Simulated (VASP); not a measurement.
Zr3Si: single point with PBEsol

Crystal: Zr3Si.

```xyz
4
Lattice="4.2573 0.0000 0.0000 0.0000 4.2573 0.0000 0.0000 0.0000 4.2573" Properties=species:S:1:pos:R:3 pbc="T T T"
Zr    0.0000    2.1286    2.1286
Zr    2.1286    2.1286    0.0000
Zr    2.1286    0.0000    2.1286
Si    0.0000    0.0000    0.2000
```

This cell differs from its parent crystal: atom 4 (Si) moved 0.2 Å along z.

| Quantity | Value |
| --- | --- |
| Program | VASP 6.6.1 |
| Task | single point |
| Functional | PBEsol |
| Potentials or basis | VASP PAW PBE potentials, release 64 (Zr_sv, Si) |
| Cutoff | 520 eV |
| k mesh | 8 × 8 × 8 |
| Occupations | gaussian, width 0.05 eV |
| Spin | no spin polarisation |

```json
{"Pressure": "0.8 GPa", "Largest force": "1.030 eV/Å", "Band gap on the k mesh": "zero (bands 20 and 21 overlap by 1.10 eV)"}
```

Forces in eV/Å, atoms in the order of the input:
```
Zr   0.000  0.000  0.327
Zr   0.000  0.000  0.377
Zr   0.000  0.000  0.327
Si   0.000  0.000 -1.030
```

Stress tensor (GPa, compression positive):
```
0.74 0.00 0.00
0.00 0.74 0.00
0.00 0.00 0.84
```

Levels at points of the mesh, in eV from the Fermi level:
| k point | band 16 | band 17 | band 18 | band 19 | band 20 | band 21 | band 22 | band 23 | band 24 | band 25 |
| --- | --- | --- | --- | --- | --- | --- | --- | --- | --- | --- |
| (0.00, 0.00, 0.00) | -2.60 | -2.19 | -2.19 | -2.12 | -0.42 | -0.42 | -0.26 | 2.26 | 2.26 | 2.27 |
| (0.50, 0.00, 0.00) | -2.56 | -2.53 | -1.41 | -0.79 | 0.53 | 0.61 | 0.70 | 0.88 | 1.90 | 2.26 |
| (0.00, 0.00, 0.50) | -2.57 | -2.57 | -1.42 | -0.75 | 0.62 | 0.62 | 0.76 | 0.85 | 1.92 | 2.29 |
| (0.50, 0.50, 0.00) | -3.13 | -1.00 | -0.77 | -0.77 | -0.48 | 0.67 | 0.67 | 1.38 | 2.04 | 2.04 |
| (0.00, 0.50, 0.50) | -3.18 | -1.00 | -0.81 | -0.76 | -0.48 | 0.66 | 0.67 | 1.28 | 2.06 | 2.08 |
| (0.50, 0.50, 0.50) | -2.68 | -1.96 | -1.81 | -1.81 | 0.62 | 0.62 | 0.63 | 1.98 | 1.98 | 1.98 |

Run time: 48 s on 1 thread of Intel(R) Xeon(R) 6975P-C (Granite Rapids) (shared host), peak memory 0.26 GiB.

Caveat: the cell differs from its parent crystal (atom 4 (Si) moved 0.2 Å along z); the PAW data sets were made with another functional, which shifts forces and pressure a little.
